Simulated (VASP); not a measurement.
# Si31C35 (a cell with a defect) (3C silicon carbide) in VASP: single point with PBE

Aim: the single point of Si31C35 (a cell with a defect) (3C silicon carbide) with PBE.

All numbers are computed with VASP 6.6.1; they aren't measurements. Logs are shortened: lines on timing, memory, paths and dates and some standing lists are left out, and cuts for length are marked.

## (1) The cell of the first run

The cell holds a defect, 66 atoms: a = 8.759 Å, b = 8.759 Å, c = 8.759 Å, α = 90.00°, β = 90.00°, γ = 90.00°.

## (2) Single point, PBE

Input file INCAR:

```
SYSTEM = Si31C35
  PREC = Accurate
  ENCUT = 520
  EDIFF = 1E-6
  ISMEAR = 0
  SIGMA = 0.01
  LREAL = Auto
  LASPH = .TRUE.
  NELM = 100
  ALGO = Normal
  ISIF = 2
  LWAVE = .FALSE.
  LCHARG = .FALSE.
  GGA = PE
  NBANDS = 171
```

Input file KPOINTS:

```
regular mesh
0
G
  2 2 2
  0 0 0
```

Input file POSCAR:

```
Si31C35
1.0
    8.7590786849      0.0000000000      0.0000000000
    0.0000000000      8.7590786849      0.0000000000
    0.0000000000      0.0000000000      8.7590786849
C Si
35 31
Direct
    0.0000000000     -0.0768352385      0.0000000000
    0.1517916325      0.1481131634      0.1517916325
    0.1222084571      0.1229942664      0.6279782569
    0.1280504307      0.6176578485      0.1280504307
    0.1247914544      0.6235045884      0.6244573735
    0.6279782569      0.1229942664      0.1222084571
    0.6205241396      0.1249769582      0.6205241396
    0.6244573735      0.6235045884      0.1247914544
    0.6235133517      0.6255074911      0.6235133517
    0.1272664310      0.3783634536      0.3820757788
    0.1246343198      0.3732196399      0.8753656802
    0.1257980300      0.8735894027      0.3746937323
    0.1163697462      0.8527862710      0.8836302538
    0.6256867863      0.3746203588      0.3743132137
    0.6179242212      0.3783634536      0.8727335690
    0.6286508323      0.8748300112      0.3713491677
    0.6253062677      0.8735894027      0.8742019700
    0.3794758604      0.1249769582      0.3794758604
    0.3720217431      0.1229942664      0.8777915429
    0.3764866483      0.6255074911      0.3764866483
    0.3755426265      0.6235045884      0.8752085456
    0.8777915429      0.1229942664      0.3720217431
    0.8482083675      0.1481131634      0.8482083675
    0.8752085456      0.6235045884      0.3755426265
    0.8719495693      0.6176578485      0.8719495693
    0.3820757788      0.3783634536      0.1272664310
    0.3743132137      0.3746203588      0.6256867863
    0.3746937323      0.8735894027      0.1257980300
    0.3713491677      0.8748300112      0.6286508323
    0.8753656802      0.3732196399      0.1246343198
    0.8727335690      0.3783634536      0.6179242212
    0.8836302538      0.8527862710      0.1163697462
    0.8742019700      0.8735894027      0.6253062677
    0.0520794820      0.0735814424      0.0520794820
   -0.0520794820      0.0735814424     -0.0520794820
    0.0000000000     -0.0019445254      0.5000000000
    0.0000000000      0.4979692047      0.0000000000
    0.0000000000      0.5022068784      0.5000000000
    0.5000000000     -0.0019445254      0.0000000000
    0.5000000000     -0.0014376607      0.5000000000
    0.5000000000      0.5022068784      0.0000000000
    0.5000000000      0.4990630133      0.5000000000
    0.0026259774      0.2580417947      0.2586467032
   -0.0026259774      0.2580417947      0.7413532968
    0.0033700461      0.7417579495      0.2520144907
   -0.0033700461      0.7417579495      0.7479855093
    0.5032928873      0.2481847991      0.2505532085
    0.4967071127      0.2481847991      0.7494467915
    0.5014714571      0.7490317874      0.2499807576
    0.4985285429      0.7490317874      0.7500192424
    0.2585382697     -0.0007837226      0.2585382697
    0.2408275453     -0.0040087169      0.7591724547
    0.2534726431      0.4980353760      0.2534726431
    0.2497128023      0.4996785613      0.7502871977
    0.7591724547     -0.0040087169      0.2408275453
    0.7414617303     -0.0007837226      0.7414617303
    0.7502871977      0.4996785613      0.2497128023
    0.7465273569      0.4980353760      0.7465273569
    0.2586467032      0.2580417947      0.0026259774
    0.2505532085      0.2481847991      0.5032928873
    0.2520144907      0.7417579495      0.0033700461
    0.2499807576      0.7490317874      0.5014714571
    0.7413532968      0.2580417947     -0.0026259774
    0.7494467915      0.2481847991      0.4967071127
    0.7479855093      0.7417579495     -0.0033700461
    0.7500192424      0.7490317874      0.4985285429
```

Potentials or basis: VASP PAW PBE potentials, release 64 (C, Si).

The run is started by

```bash
$ cat potpaw_PBE.64/C/POTCAR potpaw_PBE.64/Si/POTCAR > POTCAR
$ mpirun -np 1 vasp_std > vasp.out
```

OUTCAR:

```text
SYSTEM = Si31C35
   PREC = Accurate
   ENCUT = 520
   EDIFF = 1E-6
   ISMEAR = 0
   LREAL = Auto
   LASPH = .TRUE.
   NELM = 100
   ISIF = 2
   GGA = PE

 ion  position               nearest neighbor table
   1  0.000  0.923  0.000-  34 1.47  35 1.47  13 1.57  32 1.57
   2  0.152  0.148  0.152-  34 1.40  51 1.86  43 1.87  59 1.87
   3  0.122  0.123  0.628-  44 1.89  36 1.90  52 1.91  60 1.91
   4  0.128  0.618  0.128-  53 1.87  45 1.88  61 1.88  37 1.90
   5  0.125  0.624  0.624-  46 1.87  38 1.87  62 1.89  54 1.89
   6  0.628  0.123  0.122-  63 1.89  39 1.90  55 1.91  47 1.91
[... 25 lines left out ...]
  32  0.884  0.853  0.116-   1 1.57  45 1.86  65 1.86  55 1.99
  33  0.874  0.874  0.625-  56 1.90  66 1.90  36 1.90  46 1.91
  34  0.052  0.074  0.052-  35 1.29   2 1.40   1 1.47  43 2.46  59 2.46
  35  0.948  0.074  0.948-  34 1.29  23 1.40   1 1.47  44 2.46  63 2.46
  36  0.000  0.998  0.500-   3 1.90  22 1.90  12 1.90  33 1.90  62 3.09  66 3.09  51 3.10  56 3.10
                            55 3.10  52 3.10  64 3.10  60 3.10  43 3.11  44 3.11  45 3.12  46 3.12
  37  0.000  0.498  0.000-  11 1.89  30 1.89  25 1.90   4 1.90  45 3.07  46 3.07  61 3.07  65 3.07
                            59 3.09  43 3.09  63 3.09  44 3.09  54 3.09  57 3.09  53 3.14  58 3.14
  38  0.000  0.502  0.500-  10 1.87  31 1.87  24 1.87   5 1.87  43 3.01  44 3.01  45 3.02  46 3.02
                            62 3.08  66 3.08  54 3.10  57 3.10  53 3.10  58 3.10  64 3.13  60 3.13
  39  0.500  0.998  0.000-   6 1.90  19 1.90  17 1.90  28 1.90  49 3.09  50 3.09  51 3.10  56 3.10
                            55 3.10  52 3.10  47 3.10  48 3.10  59 3.11  63 3.11  61 3.12  65 3.12
  40  0.500  0.999  0.500-   7 1.86  18 1.86  16 1.93  29 1.93  51 2.99  56 2.99  47 3.09  48 3.09
                            60 3.09  64 3.09  49 3.09  62 3.09  50 3.09  66 3.09
  41  0.500  0.502  0.000-  15 1.87  26 1.87  21 1.87   8 1.87  59 3.01  63 3.01  61 3.02  65 3.02
                            49 3.08  50 3.08  54 3.10  57 3.10  53 3.10  58 3.10  47 3.13  48 3.13
  42  0.500  0.499  0.500-   9 1.89  20 1.89  14 1.90  27 1.90  53 3.05  58 3.05  49 3.10  50 3.10
                            62 3.10  66 3.10  64 3.10  60 3.10  47 3.10  48 3.10  57 3.10  54 3.10
  43  0.003  0.258  0.259-  10 1.86   2 1.87  22 1.89  30 1.91  34 2.46  38 3.01  53 3.04  64 3.05
                            60 3.05  57 3.06  37 3.09  36 3.11  55 3.14
  44  0.997  0.258  0.741-  31 1.86  23 1.87   3 1.89  11 1.91  35 2.46  38 3.01  58 3.04  60 3.05
[... 31 lines left out ...]
  60  0.251  0.248  0.503-  27 1.88  10 1.90  18 1.90   3 1.91  44 3.05  48 3.05  43 3.05  51 3.06
                            54 3.09  40 3.09  53 3.09  42 3.10  36 3.10  38 3.13  47 3.13  52 3.15
  61  0.252  0.742  0.003-  13 1.86  21 1.87   4 1.88  28 1.91  41 3.02  53 3.06  54 3.07  37 3.07
                            49 3.07  45 3.08  52 3.09  50 3.10  39 3.12
  62  0.250  0.749  0.501-   5 1.89  29 1.89  20 1.90  12 1.90  51 3.06  45 3.07  38 3.08  50 3.08
                            54 3.09  36 3.09  53 3.09  40 3.09  42 3.10  46 3.10  49 3.12  52 3.13
  63  0.741  0.258  0.997-  15 1.86  23 1.87   6 1.89  30 1.91  35 2.46  41 3.01  58 3.04  47 3.05
                            48 3.05  57 3.06  37 3.09  39 3.11  55 3.14
  64  0.749  0.248  0.497-  14 1.88  31 1.90   7 1.90  22 1.91  43 3.05  47 3.05  44 3.05  56 3.06
                            57 3.09  40 3.09  58 3.09  42 3.10  36 3.10  38 3.13  48 3.13  55 3.15
  65  0.748  0.742  0.997-  32 1.86   8 1.87  25 1.88  17 1.91  41 3.02  58 3.06  57 3.07  37 3.07
                            50 3.07  46 3.08  55 3.09  49 3.10  39 3.12
  66  0.750  0.749  0.499-  24 1.89  16 1.89   9 1.90  33 1.90  56 3.06  46 3.07  38 3.08  49 3.08
                            57 3.09  36 3.09  58 3.09  40 3.09  42 3.10  45 3.10  50 3.12  55 3.13

  LATTYP: Found a simple cubic cell.
 ALAT       =     8.7590786849

  Lattice vectors:

 A1 = (   8.7590786849,   0.0000000000,   0.0000000000)
 A2 = (   0.0000000000,   8.7590786849,   0.0000000000)
 A3 = (   0.0000000000,   0.0000000000,   8.7590786849)

Analysis of symmetry for initial positions (statically):
=====================================================================
 Subroutine PRICEL returns:
 Original cell was already a primitive cell.

 Routine SETGRP: Setting up the symmetry group for a
 simple cubic supercell.

 Subroutine GETGRP returns: Found  4 space group operations
 (whereof  4 operations were pure point group operations)
 out of a pool of 48 trial point group operations.

The static configuration has the point symmetry C_2v.

Analysis of symmetry for dynamics (positions and initial velocities):
[... 195 lines left out ...]
            Coordinates               Weight
  0.000000  0.000000  0.000000      1.000000
  0.500000  0.000000  0.000000      2.000000
  0.000000  0.500000  0.000000      1.000000
  0.500000  0.500000  0.000000      2.000000
  0.500000  0.000000  0.500000      1.000000
  0.500000  0.500000  0.500000      1.000000
   k-points           NKPTS =      6   k-points in BZ     NKDIM =      6   number of bands    NBANDS=    171
   number of dos      NEDOS =    301   number of ions     NIONS =     66
   total plane-waves  NPLWV = 343000
   dimension x,y,z NGX =    70 NGY =   70 NGZ =   70
   dimension x,y,z NGXF=   140 NGYF=  140 NGZF=  140
   ions per type =              35  31
   NGX,Y,Z   is equivalent  to a cutoff of  13.29, 13.29, 13.29 a.u.
   NGXF,Y,Z  is equivalent  to a cutoff of  26.57, 26.57, 26.57 a.u.
 SYSTEM =  Si31C35
   PREC   = accura    normal or accurate (medium, high low for compatibility)
   ISTART =      0    job   : 0-new  1-cont  2-samecut
   ICHARG =      2    charge: 1-file 2-atom 10-const
   ISPIN  =      1    spin polarized calculation?
   LNONCOLLINEAR =      F non collinear calculations
   LSORBIT =      F    spin-orbit coupling
   LASPH  =      T    aspherical Exc in radial PAW
   ENCUT  =  520.0 eV  38.22 Ry    6.18 a.u.  16.29 16.29 16.29*2*pi/ulx,y,z
   NELM   =    100;   NELMIN=  2; NELMDL= -5     # of ELM steps
   EDIFF  = 0.1E-05   stopping-criterion for ELM
   LREAL  =      T    real-space projection
   EDIFFG = 0.1E-04   stopping-criterion for IOM
   NSW    =      0    number of steps for IOM
   IBRION =     -1    ionic relax: 0-MD 1-quasi-New 2-CG
   NFREE  =      0    steps in history (QN), initial steepest desc. (CG)
   ISIF   =      2    stress and relaxation
   ISYM   =      2    0-nonsym 1-usesym 2-fastsym
   POTIM  = 0.5000    time-step for ionic-motion
   TEBEG  =    0.0;   TEEND  =   0.0 temperature during run
   PSTRESS=    0.0 pullay stress
   NELECT =     264.0000    total number of electrons
   NUPDOWN=      -1.0000    fix difference up-down
   EMIN   =  10.00;   EMAX   =-10.00  energy-range for DOS
   EFERMI =   0.00;   METHOD = LEGACY
   ISMEAR =     0;   SIGMA  =   0.01  broadening in eV -4-tet -1-fermi 0-gaus
   EFERMI_NEDOS =   21; number of points for ismear=-14 and -15
   IALGO  =     38    algorithm
   IMIX   =      4    mixing-type and parameters
     AMIX     =   0.40;   BMIX     =  1.00
     AMIX_MAG =   1.60;   BMIX_MAG =  1.00
  volume/ion in A,a.u.               =      10.18        68.71
  Fermi-wavevector in a.u.,A,eV,Ry     =   1.198996  2.265774 19.559617  1.437591
  Thomas-Fermi vector in A             =   2.334870
   LORBIT       =      0    0 simple, 1 ext, 2 COOP (PROOUT), +10 PAW based schemes
   GGA     = PE    functional components
   LHFCALC =     F    Hartree Fock is set to
   AEXX    =    0.0000 exact exchange contribution
   IVDW    =     0    specifies the selected vdW correction
   LEPSILON=     F    determine dielectric tensor
   LRPA    =     F    only Hartree local field effects (RPA)
 non-spin polarized calculation
 Gauss-broadening in eV      SIGMA  =   0.01
  energy-cutoff  :      520.00
  volume of cell :      672.01
 maximum number of plane-waves:     18080
 NGX is ok and might be reduce to    70
   NGX = 33   NGY = 33   NGZ = 33

 number of electron     263.9999993 magnetization

 Free energy of the ion-electron system (eV)
  ---------------------------------------------------
  ext. energy  EPLUGINS =         0.00000000
  ---------------------------------------------------
  free energy    TOTEN  =      -496.87738010 eV

  energy without entropy =     -496.87738010  energy(sigma->0) =     -496.87738010

 E-fermi :   8.4839     XC(G=0): -11.3604

 val. band max:        8.4256371320   @ k =   0.5000   0.0000   0.5000
 cond. band min:       9.5086987167   @ k =   0.0000   0.0000   0.0000
 fundamental gap:      1.0830615847
 Fermi energy:         8.4839358693

 k-point     1 :       0.0000    0.0000    0.0000
  band No.  band energies     occupation
      1     -10.3448      2.00000
      2      -7.2674      2.00000
      3      -6.5713      2.00000
      4      -6.4148      2.00000
      5      -5.8298      2.00000
      6      -5.7995      2.00000
[... 871 lines left out ...]
    143      11.6037      0.00000
    144      11.6178      0.00000
 [bands above 144 left out]

------------------------ aborting loop because EDIFF is reached ----------------------------------------

  FORCE on cell =-STRESS in cart. coord.  units (eV):
  Direction    XX          YY          ZZ          XY          YZ          ZX
  --------------------------------------------------------------------------------------
  -------------------------------------------------------------------------------------
  Total       11.3446319     24.2821500     11.3446319      0.0000000      0.0000000     17.0116349
  in kB       27.0474116     57.8925175     27.0474116      0.0000000      0.0000000     40.5584503
  external PRESSURE =      37.3291136 kB  Pullay stress =       0.0000000 kB

 VOLUME and BASIS-vectors are now :
 -----------------------------------------------------------------------------
  energy-cutoff  :      520.00
  volume of cell :      672.01
      direct lattice vectors                 reciprocal lattice vectors
     8.759078685  0.000000000  0.000000000     0.114167258  0.000000000  0.000000000
     0.000000000  8.759078685  0.000000000     0.000000000  0.114167258  0.000000000
     0.000000000  0.000000000  8.759078685     0.000000000  0.000000000  0.114167258

 POSITION                                       TOTAL-FORCE (eV/Angst)
 -----------------------------------------------------------------------------------
      0.00000      8.08607      0.00000        -0.000000     -0.082198     -0.000000
      1.32955      1.29733      1.32955         0.018291     -0.002800      0.018291
      1.07043      1.07732      5.50051        -0.003230      0.000676      0.002022
      1.12160      5.41011      1.12160         0.006654     -0.004760      0.006654
      1.09306      5.46133      5.46967         0.007016      0.007134      0.006878
      5.50051      1.07732      1.07043         0.002022      0.000676     -0.003230
[... 58 lines left out ...]
      6.55166      6.49712      8.72956        -0.000226     -0.000104      0.002643
      6.56948      6.56083      4.36665        -0.000553     -0.002540     -0.000365
 -----------------------------------------------------------------------------------
    total drift:                               -0.000000      0.046759     -0.000004

  FREE ENERGIE OF THE ION-ELECTRON SYSTEM (eV)
  ---------------------------------------------------
  free  energy   TOTEN  =      -496.8773801048 eV

  energy  without entropy=     -496.8773801048  energy(sigma->0) =     -496.87738010
```

Run time: 20 min. Hardware: 1 thread of Intel Xeon Platinum 8488C (Sapphire Rapids), shared host; peak memory 0.91 GiB.

Results:

```yaml
Free_energy: -496.8774 eV
Pressure: 3.7 GPa
Largest_force: 0.086 eV/Å
Band_gap_on_the_k_mesh: 1.08 eV
```

Forces on the atoms (eV/Å):
```
C    0.000 -0.082  0.000
C    0.018 -0.003  0.018
C   -0.003  0.001  0.002
C    0.007 -0.005  0.007
C    0.007  0.007  0.007
C    0.002  0.001 -0.003
C   -0.004  0.005 -0.004
C    0.007  0.007  0.007
C    0.007  0.008  0.007
C    0.003  0.003  0.004
C    0.000 -0.002  0.000
C   -0.001 -0.004 -0.003
C    0.011 -0.012 -0.011
C   -0.001  0.003  0.001
C   -0.004  0.003 -0.003
C   -0.001 -0.010  0.001
C    0.003 -0.004  0.001
C    0.004  0.005  0.004
C   -0.002  0.001  0.003
C   -0.007  0.008 -0.007
C   -0.007  0.007 -0.007
C    0.003  0.001 -0.002
C   -0.018 -0.003 -0.018
C   -0.007  0.007 -0.007
C   -0.007 -0.005 -0.007
C    0.004  0.003  0.003
C    0.001  0.003 -0.001
C   -0.003 -0.004 -0.001
C    0.001 -0.010 -0.001
C    0.000 -0.002  0.000
C   -0.003  0.003 -0.004
C   -0.011 -0.012  0.011
C    0.001 -0.004  0.003
C    0.055  0.036  0.055
C   -0.055  0.036 -0.055
Si   0.000  0.004  0.000
Si   0.000  0.002  0.000
Si   0.000 -0.005  0.000
Si   0.000  0.004  0.000
Si   0.000  0.009  0.000
Si   0.000 -0.005  0.000
Si   0.000  0.003  0.000
Si   0.006 -0.001  0.001
Si  -0.006 -0.001 -0.001
Si  -0.003  0.000  0.000
Si   0.003  0.000  0.000
Si  -0.001  0.000  0.001
Si   0.001  0.000 -0.001
Si   0.000 -0.003  0.001
Si   0.000 -0.003 -0.001
Si  -0.003  0.008 -0.003
Si   0.002  0.001 -0.002
Si   0.000 -0.001  0.000
Si   0.002  0.000 -0.002
Si  -0.002  0.001  0.002
Si   0.003  0.008  0.003
Si  -0.002  0.000  0.002
Si   0.000 -0.001  0.000
Si   0.001 -0.001  0.006
Si   0.001  0.000 -0.001
Si   0.000  0.000 -0.003
Si   0.001 -0.003  0.000
Si  -0.001 -0.001 -0.006
Si  -0.001  0.000  0.001
Si   0.000  0.000  0.003
Si  -0.001 -0.003  0.000
```

Levels at points of the mesh, in eV from the valence-band top:
```tsv
k point	band 129	band 130	band 131	band 132	band 133	band 134	band 135	band 136
(0.00, 0.00, 0.00)	-0.88	-0.49	-0.43	-0.43	1.08	1.25	1.69	3.29
(0.50, 0.00, 0.00)	-1.11	-0.82	-0.82	-0.19	1.55	2.39	2.49	2.54
(0.00, 0.50, 0.00)	-1.22	-1.11	-0.42	-0.03	1.57	1.94	2.52	2.63
(0.50, 0.50, 0.00)	-0.71	-0.67	-0.48	-0.12	2.51	2.57	2.67	3.03
(0.50, 0.00, 0.50)	-0.74	-0.66	-0.40	0.00	2.50	2.52	2.59	2.92
(0.50, 0.50, 0.50)	-1.02	-0.87	-0.59	-0.31	2.77	2.95	3.01	3.04
```
